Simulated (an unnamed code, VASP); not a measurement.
# One calculation of B5P, two programs

Contents of INCAR:

```
ALGO = Normal
EDIFF = 1E-7
EDIFFG = -0.01
ENCUT = 500
GGA = PE
GGA_COMPAT = False
IBRION = 2
ISIF = 3
ISMEAR = 0
LASPH = True
LCHARG = False
LREAL = False
LWAVE = False
NELM = 120
NELMIN = 4
NSW = 100
PREC = Accurate
SIGMA = 0.02
```

KPOINTS

```
k-points
0
Gamma
  6 6 6
```

Contents of POSCAR:

```
B5P
1.0
    4.2783717832      0.0000000000      0.0000000000
    0.0000000000      4.2783717832      0.0000000000
    0.0000000000      0.0000000000      4.4170017405
B P
5 1
Direct
    0.5000000000      0.5000000000      0.2092018738
    0.5000000000      0.1947194509      0.4550573827
    0.1947194509      0.5000000000      0.4550573827
    0.5000000000      0.8052805491      0.4550573827
    0.8052805491      0.5000000000      0.4550573827
    0.5000000000      0.5000000000      0.7805685953
```

Input for the unnamed code:

```yaml
crystal:
  lattice:
    - [4.2783717832, 0.0, 0.0]
    - [0.0, 4.2783717832, 0.0]
    - [0.0, 0.0, 4.4170017405]
  atoms:
    - { symbol: B, position: [0.5, 0.5, 0.2092018738] }
    - { symbol: B, position: [0.5, 0.1947194509, 0.4550573827] }
    - { symbol: B, position: [0.1947194509, 0.5, 0.4550573827] }
    - { symbol: B, position: [0.5, 0.8052805491, 0.4550573827] }
    - { symbol: B, position: [0.8052805491, 0.5, 0.4550573827] }
    - { symbol: P, position: [0.5, 0.5, 0.7805685953] }
basis:
  ecutwfc: 420
kpoints:
  mp_grid: { grid: [6, 6, 6] }
hamiltonian:
  xc: pbe
scf:
  occupations: { method: gaussian, width: 0.02 }
output:
  forces: true
  stress: true
  eigenvalues: true
  write_density: true
  write_potential: true
  elf: true
  volumetric_format: npy
relax:
  adjacent_minimum: "off"
  f_tol: 0.01
  max_steps: 80
  cell: { stress_tol: 0.05 }
```

Alike in both runs: task relaxation of cell and atoms; functional PBE; k mesh 6 × 6 × 6; occupations gaussian, width 0.02 eV; no spin polarisation.

|  | VASP | unnamed code |
| --- | --- | --- |
| version | VASP 6.6.1 | unnamed code |
| potentials or method | VASP PAW PBE potentials, release 64 (B, P) | scalar-relativistic, plane waves, PAW |
| plane-wave cutoff (eV) | 500 | 420 |
| valence electrons in the cell | 20 | 20 |

```csv
,VASP,unnamed code,unnamed code less VASP
"gap on the k mesh at the Fermi level, each at its own relaxed structure (eV)",0.88,0.88,+0.005
relaxed volume (Å³/atom),13.47,13.48,+0.010
relaxed length of the cell vector where the two differ most in proportion (Å),4.413,4.416,+0.0025
```

Cost of the runs:

|  | unnamed code | VASP |
| --- | --- | --- |
| wall time | 38 s | not given |
| run on | 1 thread | 1 core |
| processor | Intel Xeon at 2.5 GHz (Skylake/Cascade Lake) | Intel Xeon Platinum 8488C (Sapphire Rapids) |
| launch command | `dft run input.yaml --threads 1 --pin off --max-ram 2560MiB --backend cpu --events-out ev --progress --plain --runs-dir out` | `mpirun -np 1 vasp_std > vasp.out` |

Each run was timed once on a shared host, so it is rough. The unnamed code's time covers its whole relaxation, of 4 steps. The unnamed code was a development build. These times show the scale of the cost.
